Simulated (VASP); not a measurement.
# ScIn3N2: single point with PBE

The system is ScIn3N2.

```
Sc In N
1.0
     3.00033    1.73224    5.22937
    -3.00033    1.73224    5.22937
     0.00000   -3.46448    5.22937
Sc In N
1 3 2
Direct
  0.00000 0.00000 0.00000
  0.00000 0.50000 0.00000
  0.00000 0.00000 0.50000
  0.50000 0.00000 0.00000
  0.25483 0.25483 0.25483
  0.74517 0.74517 0.74517
```

The cell was generated, and may not be a known phase.

```
Program             : VASP 6.6.1
Task                : single point
Functional          : PBE
Potentials or basis : VASP PAW PBE potentials, release 64 (Sc_sv, In_d, N)
Cutoff              : 600 eV
k mesh              : 3 × 3 × 3
Occupations         : gaussian, width 0.15 eV
Spin                : no spin polarisation
```

```
Pressure               : 0.5 GPa
Largest force          : 0.069 eV/Å
Band gap on the k mesh : zero (bands 30 and 31 overlap by 0.47 eV)
```

Forces on the atoms (eV/Å):
```
Sc   0.000  0.000  0.000
In   0.000  0.000  0.000
In   0.000  0.000  0.000
In   0.000  0.000  0.000
N    0.000  0.000  0.069
N    0.000  0.000 -0.069
```

Levels at points of the mesh, in eV from the Fermi level:
| k point | band 27 | band 28 | band 29 | band 30 | band 31 | band 32 | band 33 | band 34 |
| --- | --- | --- | --- | --- | --- | --- | --- | --- |
| (0.00, 0.00, 0.00) | -3.17 | -1.43 | -0.64 | -0.15 | -0.15 | 0.36 | 0.36 | 1.26 |

Run time: 92 s on 1 thread of Intel Xeon 8481C (shared host), peak memory 0.36 GiB.

Caveat: the k points lie up to 0.42 Å⁻¹ apart; spin-orbit coupling is left out, which moves the levels of the heavy elements.
